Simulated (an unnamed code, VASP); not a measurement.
## InGaP2: VASP beside the unnamed code

File INCAR:

```
SYSTEM = InGaP2
PREC = Accurate
ENCUT = 500
EDIFF = 1E-6
ISMEAR = 0
SIGMA = 0.01
LREAL = .FALSE.
LASPH = .TRUE.
NELM = 120
ALGO = Normal
ISIF = 2
LWAVE = .FALSE.
LCHARG = .FALSE.
GGA = PE
NBANDS = 26
GGA_COMPAT = .FALSE.
```

KPOINTS

```
Automatic mesh
0
G
  6 6 4
  0 0 0
```

POSCAR

```
InGaP2
1.0
    4.0043302166      0.0000000000      0.0000000000
    0.0000000000      4.0043302166      0.0000000000
    0.0000000000      0.0000000000      5.7125965215
Ga P In
1 2 1
Direct
    0.0000000000      0.0000000000      0.0000000000
    0.0000000000      0.5000000000      0.2286480191
    0.5000000000      0.0000000000      0.7713519809
    0.5000000000      0.5000000000      0.5000000000
```

Input for the unnamed code:

```yaml
crystal:
  lattice:
    - [4.0043302166, 0.0, 0.0]
    - [0.0, 4.0043302166, 0.0]
    - [0.0, 0.0, 5.7125965215]
  atoms:
    - { symbol: Ga, position: [0.0, 0.0, 0.0] }
    - { symbol: P, position: [0.0, 0.5, 0.2286480191] }
    - { symbol: In, position: [0.5, 0.5, 0.5] }
    - { symbol: P, position: [0.5, 0.0, 0.7713519809] }
kpoints:
  mp_grid: { grid: [6, 6, 4] }
  band_path:
    path:
      - [0.0, 0.0, 0.0]
      - [0.0, 0.5, 0.0]
      - [0.5, 0.5, 0.0]
      - [0.0, 0.0, 0.5]
      - [0.0, 0.5, 0.5]
      - [0.5, 0.5, 0.5]
    npoints: 1
hamiltonian:
  xc: pbe
scf:
  occupations: { method: fixed }
  n_extra_bands: 5
output:
  forces: true
  stress: true
  eigenvalues: true
```

Alike in both runs: task single point; functional PBE; k mesh 6 × 6 × 4; no spin polarisation.

```csv
,VASP,unnamed code
version,VASP 6.6.1,unnamed code
potentials or method,"VASP PAW PBE potentials, release 64 (Ga_d, P, In_d)","plane waves, PAW"
plane-wave cutoff (eV),500,420
occupations,"gaussian, width 0.01 eV",fixed
valence electrons in the cell,36,36
```

|  | VASP | unnamed code | unnamed code less VASP |
| --- | --- | --- | --- |
| gap on the k mesh at the Fermi level (eV) | 0.92 | 0.92 | +0.004 |
| pressure (GPa) | 2.0 | 2.0 | +0.05 |
| rms of the force components (eV/Å) | 0.006 | 0.004 | -0.0016 |

Cost of the runs:

|  | VASP | unnamed code |
| --- | --- | --- |
| wall time | not given | 4.8 s |
| run on | 1 core | 2 threads |
| processor | Intel Xeon 6975P-C (Granite Rapids) | Arm Neoverse V1 |
| launch command | `mpirun -np 1 vasp_std > vasp.out` | `dft run input.yaml --threads 2 --pin off --max-ram 2764MiB --backend cpu --events-out ev --progress --plain --runs-dir out` |

Each time is that of a single run on a host shared with other jobs, which can slow it. A run may also have computed things that aren't shown. The unnamed code was a development build.
